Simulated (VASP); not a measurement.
# MoSe2: single point with PBE0

MoSe2, a slab with vacuum:

```xyz
3
Lattice="3.3189 0.0000 0.0000 -1.6595 2.8743 0.0000 0.0000 0.0000 30.9777" Properties=species:S:1:pos:R:3 pbc="T T T"
Mo    0.0000    1.9162    9.0000
Se    1.6595    0.9581   10.6533
Se    1.6595    0.9581    7.3467
```

```json
{
 "Program": "VASP 6.6.1",
 "Task": "single point",
 "Functional": "PBE0",
 "Potentials or basis": "VASP PAW PBE potentials, release 64 (Mo_sv, Se)",
 "Cutoff": "400 eV",
 "k mesh": "6 × 6 × 1",
 "Occupations": "gaussian, width 0.01 eV",
 "Spin": "no spin polarisation",
 "Dipole correction": "yes",
 "Grid for exact exchange (PRECFOCK)": "Normal",
 "Further INCAR settings": "ALGO = Normal; EDIFF = 1e-06; NBANDS = 20",
 "Share of exact exchange": "0.25"
}
```

```
Largest force          : 0.268 eV/Å
Band gap on the k mesh : 2.55 eV
```

Forces on the atoms (eV/Å):
```
Mo   0.000  0.000  0.000
Se   0.000  0.000 -0.268
Se   0.000  0.000  0.268
```

Levels at points of the mesh, in eV from the valence-band top:
| k point | band 9 | band 10 | band 11 | band 12 | band 13 | band 14 | band 15 | band 16 | band 17 | band 18 |
| --- | --- | --- | --- | --- | --- | --- | --- | --- | --- | --- |
| (0.00, 0.00, 0.00) | -2.62 | -2.09 | -1.37 | -1.37 | -0.28 | 4.22 | 4.22 | 4.51 | 4.51 | 5.89 |
| (0.50, 0.00, 0.00) | -4.43 | -3.23 | -2.18 | -0.90 | -0.86 | 3.14 | 3.65 | 5.07 | 5.63 | 6.97 |

It took 34 min on 1 thread of Intel(R) Xeon(R) Platinum 8259CL CPU @ 2.50GHz (Skylake/Cascade Lake), with other jobs on the host, peak memory 0.37 GiB.

Caveat: the PAW data sets were made with another functional, which shifts forces and pressure a little.
